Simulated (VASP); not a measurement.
# SiNi3 (Pm-3m) in VASP: a series of runs

The runs below take SiNi3 through single point, with PBE, r2SCANh.

All numbers are computed with VASP 6.6.1; they aren't measurements. Logs are shortened: lines on timing, memory, paths and dates and some standing lists are left out, and cuts for length are marked.

## (1) The cell of the first run

It takes space group Pm-3m (No. 221, cubic). The conventional cell has a = 3.542 Å, b = 3.542 Å, c = 3.542 Å, α = 90.00°, β = 90.00°, γ = 90.00°. Ni (site symmetry 4/mmm) has 8 Ni at 2.50 Å and 4 Si at 2.50 Å within 3.3 Å. Within 3.3 Å of Si (site symmetry m-3m) lie 12 Ni at 2.50 Å.

## (2) Single point, PBE, collinear spin, ferromagnetic start

File INCAR:

```
ALGO     = Normal         # electronic algorithm
EDIFF    = 1E-6           # SCF threshold, eV
ENCUT    = 690            # plane-wave cutoff, eV
GGA      = PE             # functional
GGA_COMPAT= F            
ISIF     = 2              # what is computed and relaxed
ISMEAR   = 0              # smearing method
ISPIN    = 2              # spin polarisation
LASPH    = T              # aspherical terms in the spheres
LCHARG   = T              # write CHGCAR
LELF     = T              # ELF
LMAXMIX  = 4              # l up to which the mixer works
LORBIT   = 11             # projections on sites
LREAL    = F              # projectors in reciprocal space
LVHAR    = T            
LWAVE    = F              # write WAVECAR
MAGMOM   = 1 1 1 0        # initial moments
NBANDS   = 41             # bands
NELM     = 200            # most SCF steps
PREC     = Accurate       # precision mode
SIGMA    = 0.020999999999999998 # smearing width, eV
```

File KPOINTS:

```
k-points
0
Gamma
  8 8 8
```

File POSCAR:

```
SiNi3
1.0
    3.5420000000      0.0000000000      0.0000000000
    0.0000000000      3.5420000000      0.0000000000
    0.0000000000      0.0000000000      3.5420000000
Ni Si
3 1
Direct
    0.5000000000      0.5000000000      0.0000000000
    0.5000000000      0.0000000000      0.5000000000
    0.0000000000      0.5000000000      0.5000000000
    0.0000000000      0.0000000000      0.0000000000
```

Potentials or basis: VASP PAW PBE potentials, release 64 (Ni_sv_GW, Si).

Command:

```bash
$ cat potpaw_PBE.64/Ni_sv_GW/POTCAR potpaw_PBE.64/Si/POTCAR > POTCAR
$ mpirun -np 1 vasp_std > vasp.out
```

OUTCAR:

```text
EDIFF = 1E-6
   ENCUT = 690
   GGA = PE
   ISIF = 2
   ISMEAR = 0
   ISPIN = 2
   LASPH = T
   LORBIT = 11
   LREAL = F
   NELM = 200
   PREC = Accurate

 ion  position               nearest neighbor table
   1  0.500  0.500  0.000-   2 2.50   3 2.50   4 2.50   2 2.50   3 2.50   2 2.50   4 2.50   2 2.50
                             3 2.50   4 2.50   3 2.50   4 2.50
   2  0.500  0.000  0.500-   1 2.50   3 2.50   4 2.50   1 2.50   4 2.50   1 2.50   3 2.50   1 2.50
                             3 2.50   4 2.50   4 2.50   3 2.50
   3  0.000  0.500  0.500-   1 2.50   2 2.50   4 2.50   1 2.50   4 2.50   2 2.50   4 2.50   4 2.50
                             1 2.50   2 2.50   1 2.50   2 2.50
   4  0.000  0.000  0.000-   1 2.50   2 2.50   3 2.50   2 2.50   3 2.50   1 2.50   3 2.50   3 2.50
                             1 2.50   2 2.50   2 2.50   1 2.50

  LATTYP: Found a simple cubic cell.
 ALAT       =     3.5420000000

  Lattice vectors:

 A1 = (   3.5420000000,   0.0000000000,   0.0000000000)
 A2 = (   0.0000000000,   3.5420000000,   0.0000000000)
 A3 = (   0.0000000000,   0.0000000000,   3.5420000000)

Analysis of symmetry for initial positions (statically):
=====================================================================
 Subroutine PRICEL returns:
 Original cell was already a primitive cell.

 Routine SETGRP: Setting up the symmetry group for a
 simple cubic supercell.

 Subroutine GETGRP returns: Found 48 space group operations
 (whereof 48 operations were pure point group operations)
 out of a pool of 48 trial point group operations.

The static configuration has the point symmetry O_h .

Analysis of symmetry for dynamics (positions and initial velocities):
=====================================================================
 Subroutine PRICEL returns:
 Original cell was already a primitive cell.

 Routine SETGRP: Setting up the symmetry group for a
 simple cubic supercell.

 Subroutine GETGRP returns: Found 48 space group operations
 (whereof 48 operations were pure point group operations)
 out of a pool of 48 trial point group operations.

The dynamic configuration has the point symmetry O_h .

Analysis of structural, dynamic, and magnetic symmetry:
=====================================================================
 Subroutine PRICEL returns:
 Original cell was already a primitive cell.

 Routine SETGRP: Setting up the symmetry group for a
 simple cubic supercell.

 Subroutine GETGRP returns: Found 48 space group operations
 (whereof 48 operations were pure point group operations)
 out of a pool of 48 trial point group operations.

[... 136 lines left out ...]
 Gauss-broadening in eV      SIGMA  =   0.02
  energy-cutoff  :      690.00
  volume of cell :       44.44
 maximum number of plane-waves:      1856
   NGX = 15   NGY = 15   NGZ = 15

 number of electron      57.9999920 magnetization      -0.0034879

 number of electron      57.9999920 magnetization       0.0021665

 Free energy of the ion-electron system (eV)
  ---------------------------------------------------
  ext. energy  EPLUGINS =         0.00000000
  ---------------------------------------------------
  free energy    TOTEN  =       -26.49198086 eV

  energy without entropy =      -26.49138278  energy(sigma->0) =      -26.49168182

 E-fermi :   9.1092     XC(G=0): -13.3829

 val. band max:        9.0438186318   @ k =   0.1250   0.1250   0.0000
 cond. band min:       9.1116211360   @ k =   0.5000   0.3750   0.3750
 fundamental gap:      0.0678025042
 Fermi energy:         9.1091876237

 spin component 1

 k-point     1 :       0.0000    0.0000    0.0000
  band No.  band energies     occupation
      1     -94.0361      1.00000
      2     -94.0054      1.00000
      3     -94.0054      1.00000
      4     -54.5005      1.00000
      5     -54.5005      1.00000
      6     -54.5005      1.00000
[... 1045 lines left out ...]
     40      23.6402      0.00000
     41      26.5246      0.00000

 [... further k-points ...]

 spin component 2

 k-point     1 :       0.0000    0.0000    0.0000
  band No.  band energies     occupation
      1     -94.0354      1.00000
      2     -94.0047      1.00000
      3     -94.0047      1.00000
      4     -54.4998      1.00000
      5     -54.4998      1.00000
      6     -54.4998      1.00000
[... 1045 lines left out ...]
     40      23.6401      0.00000
     41      25.8169      0.00000

 [... further k-points ...]

------------------------ aborting loop because EDIFF is reached ----------------------------------------

  FORCE on cell =-STRESS in cart. coord.  units (eV):
  Direction    XX          YY          ZZ          XY          YZ          ZX
  --------------------------------------------------------------------------------------
  -------------------------------------------------------------------------------------
  Total       -1.8935596     -1.8935596     -1.8935596      0.0000000      0.0000000      0.0000000
  in kB      -68.2721995    -68.2721995    -68.2721995      0.0000000      0.0000000      0.0000000
  external PRESSURE =     -68.2721995 kB  Pullay stress =       0.0000000 kB

 VOLUME and BASIS-vectors are now :
 -----------------------------------------------------------------------------
  energy-cutoff  :      690.00
  volume of cell :       44.44
      direct lattice vectors                 reciprocal lattice vectors
     3.542000000  0.000000000  0.000000000     0.282326369  0.000000000  0.000000000
     0.000000000  3.542000000  0.000000000     0.000000000  0.282326369  0.000000000
     0.000000000  0.000000000  3.542000000     0.000000000  0.000000000  0.282326369

 POSITION                                       TOTAL-FORCE (eV/Angst)
 -----------------------------------------------------------------------------------
      1.77100      1.77100      0.00000         0.000000      0.000000      0.000000
      1.77100      0.00000      1.77100         0.000000      0.000000      0.000000
      0.00000      1.77100      1.77100         0.000000      0.000000      0.000000
      0.00000      0.00000      0.00000         0.000000      0.000000      0.000000
 -----------------------------------------------------------------------------------
    total drift:                                0.000000      0.000000     -0.000000

  FREE ENERGIE OF THE ION-ELECTRON SYSTEM (eV)
  ---------------------------------------------------
  free  energy   TOTEN  =       -26.4919808643 eV

  energy  without entropy=      -26.4913827754  energy(sigma->0) =      -26.49168182

 total charge

# of ion       s       p       d       f       tot
--------------------------------------------------
    1        2.223   6.312   7.859   0.004  16.399
    2        2.223   6.312   7.859   0.004  16.399
    3        2.223   6.312   7.859   0.004  16.399
    4        0.728   0.805   0.000   0.000   1.533
--------------------------------------------------
tot          7.398  19.743  23.576   0.013  50.730

 magnetization (x)

# of ion       s       p       d       f       tot
--------------------------------------------------
    1       -0.000  -0.000   0.001  -0.000   0.001
    2       -0.000  -0.000   0.001  -0.000   0.001
    3       -0.000  -0.000   0.001  -0.000   0.001
    4       -0.000  -0.000   0.000   0.000  -0.000
--------------------------------------------------
tot         -0.000  -0.000   0.002  -0.000   0.002
```

Wall time 8.3 min (1 thread of AMD EPYC 7R43 (Zen 3), shared host); peak memory 0.26 GiB.

What came out:

```yaml
Free_energy: -26.4920 eV
Pressure: -6.8 GPa
Band_gap_on_the_k_mesh: zero (filled and empty bands overlap)
Net_moment: 0.00 μB per cell
Valence_electrons_inside_the_program's_atomic_spheres: Ni 16.40; Si 1.53
```

Levels at points of the mesh, in eV from the Fermi level:
Spin up:
| k point | band 26 | band 27 | band 28 | band 29 | band 30 | band 31 | band 32 | band 33 |
| --- | --- | --- | --- | --- | --- | --- | --- | --- |
| (0.00, 0.00, 0.00) | -0.61 | -0.61 | -0.29 | 0.02 | 0.02 | 0.02 | 4.50 | 6.14 |
| (0.50, 0.00, 0.00) | -1.26 | -1.11 | -0.55 | 0.02 | 3.46 | 3.46 | 4.88 | 5.13 |
| (0.50, 0.50, 0.00) | -1.39 | -1.07 | -0.99 | -0.92 | 0.61 | 0.61 | 5.38 | 6.12 |
| (0.50, 0.50, 0.50) | -1.20 | -1.20 | -0.43 | -0.21 | -0.21 | -0.21 | 1.07 | 3.84 |
Spin down:
```csv
k point,band 26,band 27,band 28,band 29,band 30,band 31,band 32,band 33
"(0.00, 0.00, 0.00)",-0.61,-0.61,-0.29,0.02,0.02,0.02,4.50,6.14
"(0.50, 0.00, 0.00)",-1.26,-1.11,-0.55,0.02,3.46,3.46,4.88,5.13
"(0.50, 0.50, 0.00)",-1.39,-1.07,-0.98,-0.92,0.61,0.61,5.38,6.12
"(0.50, 0.50, 0.50)",-1.20,-1.20,-0.43,-0.21,-0.21,-0.21,1.07,3.84
```

Caveat: the cell stands under tension; the moments typed at the start vanished in this run.

## (3) Single point, r2SCANh, collinear spin, ferromagnetic start

POSCAR is that of step 2.

File INCAR.step1:

```
SYSTEM = SiNi3
  PREC = Accurate
  ENCUT = 520
  EDIFF = 1E-5
  ISMEAR = -1
  SIGMA = 0.05
  LREAL = .FALSE.
  LASPH = .TRUE.
  NELM = 150
  ALGO = Normal
  ISIF = 2
  LWAVE = .TRUE.
  LCHARG = .FALSE.
  ISPIN = 2
  MAGMOM = 1 1 1 0
  LORBIT = 11
  LMAXMIX = 4
  NBANDS = 29
  GGA = PE
  KPAR = 4
```

File INCAR.step2:

```
SYSTEM = SiNi3
  PREC = Accurate
  ENCUT = 520
  EDIFF = 1E-7
  ISMEAR = -1
  SIGMA = 0.05
  LREAL = .FALSE.
  LASPH = .TRUE.
  NELM = 150
  ALGO = Normal
  ISIF = 2
  LWAVE = .FALSE.
  LCHARG = .FALSE.
  ISPIN = 2
  MAGMOM = 1 1 1 0
  LORBIT = 11
  LMAXMIX = 4
  METAGGA = R2SCAN
  LHFCALC = .TRUE.
  AEXX = 0.1
  LMIXTAU = .TRUE.
  PRECFOCK = Normal
  NBANDS = 29
  ISTART = 1
  KPAR = 4
```

File KPOINTS:

```
Automatic mesh
0
G
  4 4 4
  0 0 0
```

Potentials or basis: VASP PAW PBE potentials, release 64 (Ni, Si).

Command:

```bash
$ cat potpaw_PBE.64/Ni/POTCAR potpaw_PBE.64/Si/POTCAR > POTCAR
$ cp INCAR.step1 INCAR
$ mpirun -np 4 vasp_std > vasp.out
$ cp INCAR.step2 INCAR
$ mpirun -np 4 vasp_std > vasp.out
```

Wall time 53 min (4 MPI ranks of Oxide Virtual Turin-like, shared host); peak memory 0.2 GiB.

The run converged. Its results:

* Free energy: -46.3758 eV
* Pressure: -15.4 GPa
* Net moment: -0.25 μB per cell
* Site moments: Ni -0.10; Si +0.01 μB
* Valence electrons inside the program's atomic spheres: Ni 9.47; Si 1.53

Levels at points of the mesh, in eV from the Fermi level:
Spin up:
```tsv
k point	band 15	band 16	band 17	band 18	band 19	band 20
(0.00, 0.00, 0.00)	-1.07	-0.73	0.35	0.35	0.35	5.35
(0.50, 0.00, 0.00)	-1.55	-1.15	0.31	4.06	4.06	5.92
(0.50, 0.50, 0.00)	-1.54	-1.34	-1.08	0.91	0.91	6.14
(0.50, 0.50, 0.50)	-1.67	-0.50	-0.30	-0.30	-0.30	1.48
```
Spin down:
| k point | band 14 | band 15 | band 16 | band 17 | band 18 | band 19 | band 20 | band 21 |
| --- | --- | --- | --- | --- | --- | --- | --- | --- |
| (0.00, 0.00, 0.00) | -0.98 | -0.98 | -0.89 | -0.46 | -0.46 | -0.46 | 5.35 | 6.92 |
| (0.50, 0.00, 0.00) | -1.85 | -1.73 | -1.22 | -0.49 | 4.02 | 4.02 | 5.92 | 5.92 |
| (0.50, 0.50, 0.00) | -1.91 | -1.62 | -1.51 | -1.41 | 0.63 | 0.63 | 6.13 | 7.13 |
| (0.50, 0.50, 0.50) | -1.75 | -1.75 | -0.68 | -0.68 | -0.68 | -0.42 | 1.42 | 4.52 |

Caveat: the k points lie up to 0.44 Å⁻¹ apart; the PAW data sets were made with another functional, which shifts forces and pressure a little.

The gap in the log of VASP goes by the Fermi energy; the results here count the filled bands.